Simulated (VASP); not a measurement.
Here is a VASP 6.6.1 calculation.

The input INCAR:

```
SYSTEM = Cl
PREC     = Accurate       ! precision mode
ENCUT    = 520            ! plane-wave cutoff, eV
EDIFF    = 1E-8           ! SCF threshold, eV
ISMEAR   = -1             ! smearing method
SIGMA    = 0.08           ! smearing width, eV
LREAL    = .False.        ! projectors in reciprocal space
LASPH    = .True.         ! aspherical terms in the spheres
NELM     = 100            ! most SCF steps
ALGO     = Normal         ! electronic algorithm
ISIF     = 2              ! what is computed and relaxed
LWAVE    = .False.        ! write WAVECAR
LCHARG   = .False.        ! write CHGCAR
GGA      = PE             ! functional
LEFG     = .True.       
NBANDS   = 14             ! bands
```

KPOINTS

```
Automatic mesh
0
Gamma
  14 14 14
  0 0 0
```

POSCAR

```
Cl
1.0
    0.0000000000      3.2889059722      3.2889059722
    3.2889059722      0.0000000000      3.2889059722
    3.2889059722      3.2889059722      0.0000000000
Cl
2
Direct
    0.0000000000      0.0000000000      0.0000000000
    0.2500000000      0.2500000000      0.2500000000
```

Potentials or basis: VASP PAW PBE potentials, release 64 (Cl).

The run is started by

```sh
$ cat potpaw_PBE.64/Cl/POTCAR > POTCAR
$ mpirun -np 1 vasp_std > vasp.out
```

Question: What does it give for the band gap on the k mesh?

Answer: Zero (bands 7 and 8 overlap by 1.05 eV).

Question: Estimate the pressure.

Answer: -0.8 GPa.

Timing: the VASP run behind this (2 atoms in its input) took 2.9 min of wall time on one MPI rank of AMD EPYC 7R43 (Zen 3). The host was shared, so the time is rough.
